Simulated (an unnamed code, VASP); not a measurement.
**One calculation of Na, two programs**

POSCAR

```
Na
1.0
   -2.0243748896      2.0243748896      2.0243748896
    2.0243748896     -2.0243748896      2.0243748896
    2.0243748896      2.0243748896     -2.0243748896
Na
1
Direct
    0.0000000000      0.0000000000      0.0000000000
```

File INCAR.step1:

```
PREC = Accurate
ENCUT = 520
ISMEAR = -1
SIGMA = 0.1
LREAL = F
LASPH = T
NELM = 100
NBANDS = 10
GGA = PE
ALGO = Normal
EDIFF = 1E-4
LWAVE = T
LCHARG = F
```

INCAR.step2

```
PREC = Accurate
ENCUT = 520
EDIFF = 1E-6
ISMEAR = -1
SIGMA = 0.1
LREAL = F
LASPH = T
NELM = 100
ALGO = Normal
ISIF = 2
LWAVE = F
LCHARG = F
METAGGA = R2SCAN
LMIXTAU = T
NBANDS = 10
ISTART = 1
```

File KPOINTS:

```
Automatic mesh
0
Gamma
  17 17 17
```

Input for the unnamed code:

```yaml
crystal:
  lattice:
    - [-2.0243748896, 2.0243748896, 2.0243748896]
    - [2.0243748896, -2.0243748896, 2.0243748896]
    - [2.0243748896, 2.0243748896, -2.0243748896]
  atoms:
    - { symbol: Na, position: [0.0, 0.0, 0.0] }
hamiltonian:
  xc: r2scan
  pseudopotentials:
    kind: paw
    paw:
      Na: "pseudopotentials/Na.paw"
basis:
  ecutwfc: 500
  fft_grid_basis: typed
kpoints:
  mp_grid: { grid: [17, 17, 17], shift: [0, 0, 0] }
magnetization:
  spin_polarized: false
scf:
  occupations: { method: fermi_dirac, width: 0.1 }
output:
  stress: true
```

Alike in both runs: task single point; functional r2SCAN; k mesh 17 × 17 × 17; occupations fermi-dirac, width 0.1 eV; no spin polarisation.

|  | VASP | unnamed code |
| --- | --- | --- |
| version | VASP 6.6.1 | unnamed code |
| potentials or method | VASP PAW PBE potentials, release 64 (Na_pv) | plane waves (500 eV) with PAW, scalar-relativistic |
| plane-wave cutoff (eV) | 520 | 500 |
| valence electrons in the cell | 7 | 9 |

|  | VASP | unnamed code | unnamed code less VASP |
| --- | --- | --- | --- |
| pressure (GPa) | 1.2 | 1.2 | +0.06 |

VASP's potentials were made for PBE, not for r2SCAN. VASP's potentials hold 7 valence electrons a cell and the unnamed code's 9, so a difference there can come from the potentials and not from the codes.
